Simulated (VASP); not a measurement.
# Al (Fm-3m) in VASP: single point with PBE+D3(BJ)

Aim: the single point of Al with PBE+D3(BJ).

All numbers are computed with VASP 6.6.1; they aren't measurements. Logs are shortened: lines on timing, memory, paths and dates and some standing lists are left out, and cuts for length are marked.

**1. The cell of the first run**

The structure is cubic, space group Fm-3m (No. 225). Conventional cell: a = 3.982 Å, b = 3.982 Å, c = 3.982 Å, α = 90.00°, β = 90.00°, γ = 90.00°. Al (site symmetry m-3m) has 12 Al at 2.82 Å within 3.7 Å.

**2. Single point, PBE+D3(BJ)**

Input file INCAR:

```
  PREC = Accurate
  ENCUT = 500
  EDIFF = 1E-6
  ISMEAR = 0
  SIGMA = 0.1
  LREAL = F
  LASPH = T
  NELM = 120
  ALGO = Normal
  ISIF = 2
  LWAVE = F
  LCHARG = T
  GGA = PE
  IVDW = 12
  LELF = T
  LVHAR = T
  NBANDS = 8
  GGA_COMPAT = F
```

Input file KPOINTS:

```
Automatic mesh
0
Gamma
  18 18 18
```

Input file POSCAR:

```
Al
1.0
    0.0000000000      1.9910220790      1.9910220790
    1.9910220790      0.0000000000      1.9910220790
    1.9910220790      1.9910220790      0.0000000000
Al
1
Direct
    0.0000000000      0.0000000000      0.0000000000
```

Potentials or basis: VASP PAW PBE potentials, release 64 (Al).

On the command line:

```console
$ cat potpaw_PBE.64/Al/POTCAR > POTCAR
$ mpirun -np 1 vasp_std > vasp.out
```

OUTCAR:

```text
PREC = Accurate
   ENCUT = 500
   EDIFF = 1E-6
   ISMEAR = 0
   LREAL = F
   LASPH = T
   NELM = 120
   ISIF = 2
   GGA = PE
   IVDW = 12
 IVDW          = 12

 ion  position               nearest neighbor table
   1  0.000  0.000  0.000-

  LATTYP: Found a face centered cubic cell.
 ALAT       =     3.9820441580

  Lattice vectors:

 A1 = (   0.0000000000,   1.9910220790,   1.9910220790)
 A2 = (   1.9910220790,   0.0000000000,   1.9910220790)
 A3 = (   1.9910220790,   1.9910220790,   0.0000000000)

Analysis of symmetry for initial positions (statically):
=====================================================================
 Subroutine PRICEL returns:
 Original cell was already a primitive cell.

 Routine SETGRP: Setting up the symmetry group for a
 face centered cubic supercell.

 Subroutine GETGRP returns: Found 48 space group operations
 (whereof 48 operations were pure point group operations)
 out of a pool of 48 trial point group operations.

The static configuration has the point symmetry O_h .

Analysis of symmetry for dynamics (positions and initial velocities):
=====================================================================
 Subroutine PRICEL returns:
 Original cell was already a primitive cell.

 Routine SETGRP: Setting up the symmetry group for a
 face centered cubic supercell.

 Subroutine GETGRP returns: Found 48 space group operations
 (whereof 48 operations were pure point group operations)
 out of a pool of 48 trial point group operations.

The dynamic configuration has the point symmetry O_h .

 Subroutine INISYM returns: Found 48 space group operations
 (whereof 48 operations are pure point group operations),
 and found     1 'primitive' translations

----------------------------------------------------------------------------------------

                                     Primitive cell

  volume of cell :      15.7855

  direct lattice vectors                    reciprocal lattice vectors
     0.000000000  1.991022079  1.991022079    -0.251127301  0.251127301  0.251127301
     1.991022079  0.000000000  1.991022079     0.251127301 -0.251127301  0.251127301
     1.991022079  1.991022079  0.000000000     0.251127301  0.251127301 -0.251127301

  length of vectors
     2.815730427  2.815730427  2.815730427     0.434965244  0.434965244  0.434965244

  position of ions in fractional coordinates (direct lattice)
     0.000000000  0.000000000  0.000000000

  ion indices of the primitive-cell ions
   primitive index   ion index
                 1           1

[... 77 lines left out ...]
   ISIF   =      2    stress and relaxation
   ISYM   =      2    0-nonsym 1-usesym 2-fastsym
   POTIM  = 0.5000    time-step for ionic-motion
   TEBEG  =    0.0;   TEEND  =   0.0 temperature during run
   PSTRESS=    0.0 pullay stress
   NELECT =       3.0000    total number of electrons
   NUPDOWN=      -1.0000    fix difference up-down
   EMIN   =  10.00;   EMAX   =-10.00  energy-range for DOS
   EFERMI =   0.00;   METHOD = LEGACY
   ISMEAR =     0;   SIGMA  =   0.10  broadening in eV -4-tet -1-fermi 0-gaus
   EFERMI_NEDOS =   21; number of points for ismear=-14 and -15
   IALGO  =     38    algorithm
   IMIX   =      4    mixing-type and parameters
     AMIX     =   0.40;   BMIX     =  1.00
     AMIX_MAG =   1.60;   BMIX_MAG =  1.00
  volume/ion in A,a.u.               =      15.79       106.53
  Fermi-wavevector in a.u.,A,eV,Ry     =   0.941230  1.778667 12.053595  0.885914
  Thomas-Fermi vector in A             =   2.068720
   LORBIT       =      0    0 simple, 1 ext, 2 COOP (PROOUT), +10 PAW based schemes
   GGA     = PE    functional components
   LHFCALC =     F    Hartree Fock is set to
   AEXX    =    0.0000 exact exchange contribution
   IVDW    =    12    specifies the selected vdW correction
   LEPSILON=     F    determine dielectric tensor
   LRPA    =     F    only Hartree local field effects (RPA)
 non-spin polarized calculation
 Gauss-broadening in eV      SIGMA  =   0.10
  energy-cutoff  :      500.00
  volume of cell :       15.79
 maximum number of plane-waves:       412
 NGX is ok and might be reduce to    24

 number of electron       3.0000000 magnetization

 Free energy of the ion-electron system (eV)
  ---------------------------------------------------
  ext. energy  EPLUGINS =         0.00000000
  ---------------------------------------------------
  free energy    TOTEN  =        -3.73666328 eV

  energy without entropy =       -3.73372514  energy(sigma->0) =       -3.73519421

 E-fermi :   8.4653     XC(G=0): -10.3577

 val. band max:        8.4645169174   @ k =  -0.4444   0.3333   0.1111
 cond. band min:       8.4905083513   @ k =  -0.2222   0.3889   0.1667
 fundamental gap:      0.0259914339
 Fermi energy:         8.4653079595

 k-point     1 :       0.0000    0.0000    0.0000
  band No.  band energies     occupation
      1      -2.9740      2.00000
      2      21.3377      0.00000
      3      21.3377      0.00000
      4      21.3377      0.00000
      5      23.1713      0.00000
      6      23.1713      0.00000
      7      23.1713      0.00000
      8      25.2605      0.00000
[... 243 lines left out ...]
 k-point    24 :      -0.2222    0.0556    0.0000
  band No.  band energies     occupation
      1      -1.2847      2.00000
      2      12.4102      0.00000
      3      18.0343      0.00000
      4      20.9587      0.00000
      5      22.7563      0.00000
      6      23.8396      0.00000
      7      24.3123      0.00000
      8      26.5547      0.00000

 [... further k-points ...]

------------------------ aborting loop because EDIFF is reached ----------------------------------------

 Edisp (eV)   -0.35218

 E8    (eV) :    -0.1576

  FORCE on cell =-STRESS in cart. coord.  units (eV):
  Direction    XX          YY          ZZ          XY          YZ          ZX
  --------------------------------------------------------------------------------------
  -------------------------------------------------------------------------------------
  Total      -0.00266    -0.00266    -0.00266    -0.00000    -0.00000     0.00000
  in kB      -0.27002    -0.27002    -0.27002    -0.00000    -0.00000     0.00000
  external pressure =       -0.27 kB  Pullay stress =        0.00 kB

 VOLUME and BASIS-vectors are now :
 -----------------------------------------------------------------------------
  energy-cutoff  :      500.00
  volume of cell :       15.79
      direct lattice vectors                 reciprocal lattice vectors
     0.000000000  1.991022079  1.991022079    -0.251127301  0.251127301  0.251127301
     1.991022079  0.000000000  1.991022079     0.251127301 -0.251127301  0.251127301
     1.991022079  1.991022079  0.000000000     0.251127301  0.251127301 -0.251127301

 POSITION                                       TOTAL-FORCE (eV/Angst)
 -----------------------------------------------------------------------------------
      0.00000      0.00000      0.00000         0.000000      0.000000     -0.000000
 -----------------------------------------------------------------------------------
    total drift:                                0.000000     -0.000000     -0.000000

  FREE ENERGIE OF THE ION-ELECTRON SYSTEM (eV)
  ---------------------------------------------------
  free  energy   TOTEN  =        -4.0888398471 eV

  energy  without entropy=       -4.0859017059  energy(sigma->0) =       -4.08737078
```

stdout:

```text
POSCAR found type information on POSCAR Al
 POSCAR found :  1 types and       1 ions
 scaLAPACK will be used
 LDA part: xc-table for (Slater+PW92), standard interpolation
 POSCAR, INCAR and KPOINTS ok, starting setup
 FFT: planning ... GRIDC
 FFT: planning ... GRID_SOFT
 FFT: planning ... GRID
 WAVECAR not read
 entering main loop
```

Run time: 13 s. Hardware: 1 thread of Intel Xeon 8481C, shared host; peak memory 0.15 GiB.

Results:

- Free energy: -4.0888 eV
- Pressure: 0.0 GPa
- Band gap on the k mesh: zero (an odd number of electrons rules out a gap without spin polarisation)
- Dispersion energy per atom: -0.352 eV

The gap in the log of VASP goes by the Fermi energy; the results here count the filled bands.